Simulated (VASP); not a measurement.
Here is a VASP 6.6.1 calculation.

Contents of INCAR:

```
PREC = Accurate ; ENCUT = 500
EDIFF = 1E-7 ; ISMEAR = 0
SIGMA = 0.1 ; LREAL = False
LASPH = True ; NELM = 120
ALGO = Normal ; ISIF = 3
LWAVE = False ; LCHARG = False
GGA = PE ; IBRION = 2
NSW = 90 ; EDIFFG = -0.04
GGA_COMPAT = False ; NELMIN = 4
```

File KPOINTS:

```
Automatic mesh
0
Gamma
  6 6 6
```

The input POSCAR:

```
ScAs4
1.0
   -3.4552544200      3.4552544200      2.1452412600
    3.4552544200     -3.4552544200      2.1452412600
    3.4552544200      3.4552544200     -2.1452412600
Sc As
1 4
Direct
    0.0000000000      0.0000000000      0.0000000000
    0.6034164200      0.2047435300      0.8081599500
    0.3965835800      0.7952564700      0.1918400500
    0.2047435300      0.3965835800      0.6013271100
    0.7952564700      0.6034164200      0.3986728900
```

Potentials or basis: VASP PAW PBE potentials, release 64 (Sc_sv, As).

Command:

```sh
$ cat potpaw_PBE.64/Sc_sv/POTCAR potpaw_PBE.64/As/POTCAR > POTCAR
$ mpirun -np 1 vasp_std > vasp.out
```

Estimate the relaxed cell.

a = 5.554 Å, b = 5.554 Å, c = 5.554 Å, α = 96.26°, β = 96.26°, γ = 141.45°.

Predict the band gap on the k mesh.

zero (an odd number of electrons rules out a gap without spin polarisation).

Forces on the atoms (eV/Å):
```
Sc   0.000  0.000  0.000
As  -0.001 -0.028  0.000
As   0.001  0.028  0.000
As   0.028 -0.001  0.000
As  -0.028  0.001  0.000
```

Caveat: an odd number of electrons without spin polarisation forces a metal; a magnetic or distorted state may lie lower.

Cost: the PBE cell relaxation behind this (5 atoms in its input) took 18 min of wall time on one MPI rank of virtual AMD Turin. The host was shared, so the time is rough.
